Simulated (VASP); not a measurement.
# AlN (P6_3mc) in VASP: single point with PBE

Aim: the single point of AlN with PBE.

Everything below comes from runs of VASP 6.6.1. Logs are shortened: lines on timing, memory, paths and dates and some standing lists are left out, and cuts for length are marked.

### 1 The cell of the first run

The structure is hexagonal, space group P6_3mc (No. 186). The conventional cell has a = 3.130 Å, b = 3.130 Å, c = 5.018 Å, α = 90.00°, β = 90.00°, γ = 120.00°. Al (site symmetry 3m) has 4 N at 1.90 to 1.91 Å within 2.5 Å. Within 2.5 Å of N (site symmetry 3m) lie 4 Al at 1.90 to 1.91 Å.

### 2 Single point, PBE

File INCAR:

```
SYSTEM = AlN
PREC = Accurate
ENCUT = 600
EDIFF = 1E-6
ISMEAR = 0
SIGMA = 0.01
LREAL = Auto
LASPH = .TRUE.
NELM = 120
ALGO = Normal
ISIF = 2
LWAVE = .FALSE.
LCHARG = .TRUE.
GGA = PE
LELF = .TRUE.
LVHAR = .TRUE.
NBANDS = 86
GGA_COMPAT = .FALSE.
```

File KPOINTS:

```
regular mesh
0
G
  1 1 1
  0 0 0
```

File POSCAR:

```
AlN
1.0
    6.2604124029      0.0000000578      0.0000000000
   -3.1302062515      5.4216761502      0.0000000000
    0.0000000000      0.0000000000     10.0361163407
Al N
16 16
Direct
    0.3333333334      0.1666666666      0.2496174268
    0.1666666666      0.3333333334      0.4996174268
    0.3333333334      0.1666666666      0.7496174268
    0.1666666666      0.3333333334      0.9996174268
    0.3333333334      0.6666666666      0.2496174268
    0.1666666666      0.8333333333      0.4996174268
    0.3333333334      0.6666666666      0.7496174268
    0.1666666666      0.8333333333      0.9996174268
    0.8333333333      0.1666666666      0.2496174268
    0.6666666666      0.3333333334      0.4996174268
    0.8333333333      0.1666666666      0.7496174268
    0.6666666666      0.3333333334      0.9996174268
    0.8333333333      0.6666666666      0.2496174268
    0.6666666666      0.8333333333      0.4996174268
    0.8333333333      0.6666666666      0.7496174268
    0.6666666666      0.8333333333      0.9996174268
    0.3333333334      0.1666666666      0.4403825732
    0.1666666666      0.3333333334      0.1903825732
    0.3333333334      0.1666666666      0.9403825732
    0.1666666666      0.3333333334      0.6903825732
    0.3333333334      0.6666666666      0.4403825732
    0.1666666666      0.8333333333      0.1903825732
    0.3333333334      0.6666666666      0.9403825732
    0.1666666666      0.8333333333      0.6903825732
    0.8333333333      0.1666666666      0.4403825732
    0.6666666666      0.3333333334      0.1903825732
    0.8333333333      0.1666666666      0.9403825732
    0.6666666666      0.3333333334      0.6903825732
    0.8333333333      0.6666666666      0.4403825732
    0.6666666666      0.8333333333      0.1903825732
    0.8333333333      0.6666666666      0.9403825732
    0.6666666666      0.8333333333      0.6903825732
```

Potentials or basis: VASP PAW PBE potentials, release 64 (Al, N).

Run with:

```
$ cat potpaw_PBE.64/Al/POTCAR potpaw_PBE.64/N/POTCAR > POTCAR
$ mpirun -np 1 vasp_gam > vasp.out
```

OUTCAR:

```text
SYSTEM = AlN
   PREC = Accurate
   ENCUT = 600
   EDIFF = 1E-6
   ISMEAR = 0
   LREAL = Auto
   LASPH = .TRUE.
   NELM = 120
   ISIF = 2
   GGA = PE

 ion  position               nearest neighbor table
   1  0.333  0.167  0.250-  26 1.90  22 1.90  18 1.90  17 1.91  10 3.09  12 3.09   6 3.09   8 3.09
                             2 3.09   4 3.09   9 3.13  13 3.13   5 3.13   5 3.13  13 3.13   9 3.13
   2  0.167  0.333  0.500-  21 1.90  25 1.90  17 1.90  20 1.91   5 3.09   7 3.09   9 3.09  11 3.09
                             1 3.09   3 3.09   6 3.13  14 3.13  10 3.13  10 3.13  14 3.13   6 3.13
   3  0.333  0.167  0.750-  28 1.90  24 1.90  20 1.90  19 1.91  10 3.09  12 3.09   6 3.09   8 3.09
                             2 3.09   4 3.09  11 3.13  15 3.13   7 3.13   7 3.13  15 3.13  11 3.13
   4  0.167  0.333  1.000-  23 1.90  27 1.90  19 1.90  18 1.91   5 3.09   7 3.09   9 3.09  11 3.09
                             1 3.09   3 3.09   8 3.13  16 3.13  12 3.13  12 3.13  16 3.13   8 3.13
   5  0.333  0.667  0.250-  30 1.90  18 1.90  22 1.90  21 1.91  14 3.09  16 3.09   2 3.09   4 3.09
                             6 3.09   8 3.09  13 3.13   9 3.13   1 3.13   1 3.13   9 3.13  13 3.13
   6  0.167  0.833  0.500-  29 1.90  17 1.90  21 1.90  24 1.91  13 3.09  15 3.09   1 3.09   3 3.09
                             5 3.09   7 3.09   2 3.13  10 3.13  14 3.13  14 3.13  10 3.13   2 3.13
   7  0.333  0.667  0.750-  32 1.90  20 1.90  24 1.90  23 1.91  14 3.09  16 3.09   2 3.09   4 3.09
                             6 3.09   8 3.09  15 3.13  11 3.13   3 3.13   3 3.13  11 3.13  15 3.13
   8  0.167  0.833  1.000-  31 1.90  19 1.90  23 1.90  22 1.91  13 3.09  15 3.09   1 3.09   3 3.09
                             5 3.09   7 3.09   4 3.13  12 3.13  16 3.13  16 3.13  12 3.13   4 3.13
   9  0.833  0.167  0.250-  18 1.90  30 1.90  26 1.90  25 1.91   2 3.09   4 3.09  14 3.09  16 3.09
[... 38 lines left out ...]
 A1 = (   6.2604124029,   0.0000000578,   0.0000000000)
 A2 = (  -3.1302062515,   5.4216761502,   0.0000000000)
 A3 = (   0.0000000000,   0.0000000000,  10.0361163407)

Analysis of symmetry for initial positions (statically):
=====================================================================
 Subroutine PRICEL returns following result:

  LATTYP: Found a hexagonal cell.
 ALAT       =     3.1302062015
 C/A-ratio  =     1.6031078617

  Lattice vectors:

 A1 = (   3.1302062015,   0.0000000289,   0.0000000000)
 A2 = (  -1.5651031261,   2.7108380756,   0.0000000000)
 A3 = (   0.0000000000,   0.0000000000,   5.0180581703)

   8 primitive cells build up your supercell.

 Routine SETGRP: Setting up the symmetry group for a
 hexagonal supercell.

 Subroutine GETGRP returns: Found 12 space group operations
 (whereof  6 operations were pure point group operations)
 out of a pool of 24 trial point group operations.

The static configuration has the point symmetry C_3v.
 The point group associated with its full space group is C_6v.

Analysis of symmetry for dynamics (positions and initial velocities):
=====================================================================
 Subroutine PRICEL returns following result:

[... 118 lines left out ...]
   IMIX   =      4    mixing-type and parameters
     AMIX     =   0.40;   BMIX     =  1.00
     AMIX_MAG =   1.60;   BMIX_MAG =  1.00
  volume/ion in A,a.u.               =      10.65        71.84
  Fermi-wavevector in a.u.,A,eV,Ry     =   1.181347  2.232422 18.988023  1.395580
  Thomas-Fermi vector in A             =   2.317622
   LORBIT       =      0    0 simple, 1 ext, 2 COOP (PROOUT), +10 PAW based schemes
   GGA     = PE    functional components
   LHFCALC =     F    Hartree Fock is set to
   AEXX    =    0.0000 exact exchange contribution
   IVDW    =     0    specifies the selected vdW correction
   LEPSILON=     F    determine dielectric tensor
   LRPA    =     F    only Hartree local field effects (RPA)
 non-spin polarized calculation
 Gauss-broadening in eV      SIGMA  =   0.01
  energy-cutoff  :      600.00
  volume of cell :      340.65
 maximum number of plane-waves:      5685
 NGX is ok and might be reduce to    50

 number of electron     127.9999984 magnetization

 Free energy of the ion-electron system (eV)
  ---------------------------------------------------
  ext. energy  EPLUGINS =         0.00000000
  ---------------------------------------------------
  free energy    TOTEN  =      -228.40895025 eV

  energy without entropy =     -228.40895025  energy(sigma->0) =     -228.40895025

 E-fermi :   6.2249     XC(G=0): -10.7719

 val. band max:        6.1790890240   @ k =   0.0000   0.0000   0.0000
 cond. band min:      10.1526992124   @ k =   0.0000   0.0000   0.0000
 fundamental gap:      3.9736101884
 Fermi energy:         6.2248731858

 k-point     1 :       0.0000    0.0000    0.0000
  band No.  band energies     occupation
      1      -8.9338      2.00000
      2      -8.0554      2.00000
      3      -8.0554      2.00000
      4      -6.9832      2.00000
      5      -6.9832      2.00000
      6      -6.9832      2.00000
[... 68 lines left out ...]
     75      11.8042      0.00000
     76      11.8042      0.00000
 [bands above 76 left out]

------------------------ aborting loop because EDIFF is reached ----------------------------------------

  FORCE on cell =-STRESS in cart. coord.  units (eV):
  Direction    XX          YY          ZZ          XY          YZ          ZX
  --------------------------------------------------------------------------------------
  -------------------------------------------------------------------------------------
  Total        9.7209338      9.7209338    -16.2939220      0.0000000      0.0000000      0.0000000
  in kB       45.7210678     45.7210678    -76.6362084      0.0000000      0.0000000      0.0000000
  external PRESSURE =       4.9353091 kB  Pullay stress =       0.0000000 kB

 VOLUME and BASIS-vectors are now :
 -----------------------------------------------------------------------------
  energy-cutoff  :      600.00
  volume of cell :      340.65
      direct lattice vectors                 reciprocal lattice vectors
     6.260412403  0.000000058  0.000000000     0.159733885  0.092222403  0.000000000
    -3.130206252  5.421676150  0.000000000    -0.000000002  0.184444804  0.000000000
     0.000000000  0.000000000 10.036116341     0.000000000  0.000000000  0.099640136

 POSITION                                       TOTAL-FORCE (eV/Angst)
 -----------------------------------------------------------------------------------
      1.56510      0.90361      2.50519        -0.000000      0.000000     -0.335121
     -0.00000      1.80723      5.01422         0.000000     -0.000000     -0.335121
      1.56510      0.90361      7.52325        -0.000000      0.000000     -0.335121
     -0.00000      1.80723     10.03228        -0.000000     -0.000000     -0.335121
     -0.00000      3.61445      2.50519        -0.000000      0.000000     -0.335121
     -1.56510      4.51806      5.01422         0.000000     -0.000000     -0.335121
[... 24 lines left out ...]
      3.13021      3.61445      9.43779        -0.000000     -0.000000      0.335121
      1.56510      4.51806      6.92876         0.000000      0.000000      0.335121
 -----------------------------------------------------------------------------------
    total drift:                                0.000001      0.000003      0.050756

  FREE ENERGIE OF THE ION-ELECTRON SYSTEM (eV)
  ---------------------------------------------------
  free  energy   TOTEN  =      -228.4089502489 eV

  energy  without entropy=     -228.4089502489  energy(sigma->0) =     -228.40895025
```

Wall time 67 s (1 thread of Intel Xeon (Emerald Rapids), shared host); peak memory 0.42 GiB.

What came out:

* Free energy: -228.4090 eV
* Pressure: 0.5 GPa
* Largest force: 0.335 eV/Å
* Band gap on the k mesh: 3.97 eV

Forces on the atoms (eV/Å):
```
Al   0.000  0.000 -0.335
Al   0.000  0.000 -0.335
Al   0.000  0.000 -0.335
Al   0.000  0.000 -0.335
Al   0.000  0.000 -0.335
Al   0.000  0.000 -0.335
Al   0.000  0.000 -0.335
Al   0.000  0.000 -0.335
Al   0.000  0.000 -0.335
Al   0.000  0.000 -0.335
Al   0.000  0.000 -0.335
Al   0.000  0.000 -0.335
Al   0.000  0.000 -0.335
Al   0.000  0.000 -0.335
Al   0.000  0.000 -0.335
Al   0.000  0.000 -0.335
N    0.000  0.000  0.335
N    0.000  0.000  0.335
N    0.000  0.000  0.335
N    0.000  0.000  0.335
N    0.000  0.000  0.335
N    0.000  0.000  0.335
N    0.000  0.000  0.335
N    0.000  0.000  0.335
N    0.000  0.000  0.335
N    0.000  0.000  0.335
N    0.000  0.000  0.335
N    0.000  0.000  0.335
N    0.000  0.000  0.335
N    0.000  0.000  0.335
N    0.000  0.000  0.335
N    0.000  0.000  0.335
```

Stress tensor (GPa, compression positive):
```
 4.57  0.00  0.00
 0.00  4.57  0.00
 0.00  0.00 -7.66
```

Caveat: the k points lie up to 1.16 Å⁻¹ apart.
